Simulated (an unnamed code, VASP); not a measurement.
# SnS2 in VASP and in the unnamed code

INCAR

```
SYSTEM = SnS2
PREC = Accurate
ENCUT = 400
EDIFF = 1E-6
ISMEAR = 0
SIGMA = 0.5
LREAL = .False.
LASPH = .True.
NELM = 120
ALGO = Normal
ISIF = 2
LWAVE = .False.
LCHARG = .False.
LDIPOL = .True.
IDIPOL = 3
DIPOL = 0.5 0.5 0.500
GGA = PS
NBANDS = 107
GGA_COMPAT = .False.
NELMDL = -8
```

Contents of KPOINTS:

```
regular mesh
0
Gamma
  5 4 1
  0 0 0
```

Contents of POSCAR:

```
SnS2
1.0
    6.0589188786      0.0000000000      0.0000000000
    0.0000000000      6.3242618826      0.0000000000
    0.0000000000      0.0000000000     25.9539429010
Sn S
7 14
Direct
    0.0000000000      0.5000000000      0.2889734338
    0.0000000000      0.0000000000      0.3593156225
    0.0000000000      0.5000000000      0.4296578113
    0.0000000000      0.0000000000      0.5000000000
    0.0000000000      0.5000000000      0.5703421887
    0.0000000000      0.0000000000      0.6406843775
    0.0000000000      0.5000000000      0.7110265662
    0.7567569599      0.8333333333      0.2889734338
    0.2432430401      0.1666666667      0.2889734338
    0.7567569599      0.3333333333      0.3593156225
    0.2432430401      0.6666666667      0.3593156225
    0.7567569599      0.8333333333      0.4296578113
    0.2432430401      0.1666666667      0.4296578113
    0.7567569599      0.3333333333      0.5000000000
    0.2432430401      0.6666666667      0.5000000000
    0.7567569599      0.8333333333      0.5703421887
    0.2432430401      0.1666666667      0.5703421887
    0.7567569599      0.3333333333      0.6406843775
    0.2432430401      0.6666666667      0.6406843775
    0.7567569599      0.8333333333      0.7110265662
    0.2432430401      0.1666666667      0.7110265662
```

Input for the unnamed code:

```yaml
crystal:
  lattice:
    - [6.0589188786, 0.0, 0.0]
    - [0.0, 6.3242618826, 0.0]
    - [0.0, 0.0, 25.953942901]
  atoms:
    - { symbol: Sn, position: [0.0, 0.5, 0.2889734338] }
    - { symbol: S, position: [0.7567569599, 0.8333333333, 0.2889734338] }
    - { symbol: S, position: [0.2432430401, 0.1666666667, 0.2889734338] }
    - { symbol: Sn, position: [0.0, 0.0, 0.3593156225] }
    - { symbol: S, position: [0.7567569599, 0.3333333333, 0.3593156225] }
    - { symbol: S, position: [0.2432430401, 0.6666666667, 0.3593156225] }
    - { symbol: Sn, position: [0.0, 0.5, 0.4296578113] }
    - { symbol: S, position: [0.7567569599, 0.8333333333, 0.4296578113] }
    - { symbol: S, position: [0.2432430401, 0.1666666667, 0.4296578113] }
    - { symbol: Sn, position: [0.0, 0.0, 0.5] }
    - { symbol: S, position: [0.7567569599, 0.3333333333, 0.5] }
    - { symbol: S, position: [0.2432430401, 0.6666666667, 0.5] }
    - { symbol: Sn, position: [0.0, 0.5, 0.5703421887] }
    - { symbol: S, position: [0.7567569599, 0.8333333333, 0.5703421887] }
    - { symbol: S, position: [0.2432430401, 0.1666666667, 0.5703421887] }
    - { symbol: Sn, position: [0.0, 0.0, 0.6406843775] }
    - { symbol: S, position: [0.7567569599, 0.3333333333, 0.6406843775] }
    - { symbol: S, position: [0.2432430401, 0.6666666667, 0.6406843775] }
    - { symbol: Sn, position: [0.0, 0.5, 0.7110265662] }
    - { symbol: S, position: [0.7567569599, 0.8333333333, 0.7110265662] }
    - { symbol: S, position: [0.2432430401, 0.1666666667, 0.7110265662] }
basis:
  ecutwfc: 420
kpoints:
  mp_grid: { grid: [5, 4, 1] }
hamiltonian:
  xc: pbesol
scf:
  occupations: { method: gaussian, width: 0.5 }
output:
  forces: true
  stress: true
  eigenvalues: true
efield:
  axis: 3
  dipole_correction: true
  ramp_width: 0.04
```

Alike in both runs: task single point; functional PBEsol; k mesh 5 × 4 × 1; occupations gaussian, width 0.5 eV; no spin polarisation.

```csv
,VASP,unnamed code
version,VASP 6.6.1,unnamed code
potentials or method,"VASP PAW PBE potentials, release 64 (Sn_d, S)","scalar-relativistic, plane waves, PAW"
plane-wave cutoff (eV),400,420
valence electrons in the cell,182,182
```

The unnamed code gave:

```
rms of the force components (eV/Å) : 0.313
```

Which values does VASP return?

rms of the force components (eV/Å): 0.316.

VASP's potentials were made for PBE, not for PBEsol. With one functional, cell and mesh, what is left measures potentials, basis and numerics.

Cost of the runs:

- unnamed code: 34 s of wall time on 2 threads of an Intel Xeon 6975P-C (Granite Rapids), started by `dft run input.yaml --threads 2 --pin off --max-ram 5120MiB --backend cpu --events-out ev --progress --plain --runs-dir out`.

Each time is that of a single run on a shared host, so it is rough. A time includes anything else that the run computed. The unnamed code was a development build.
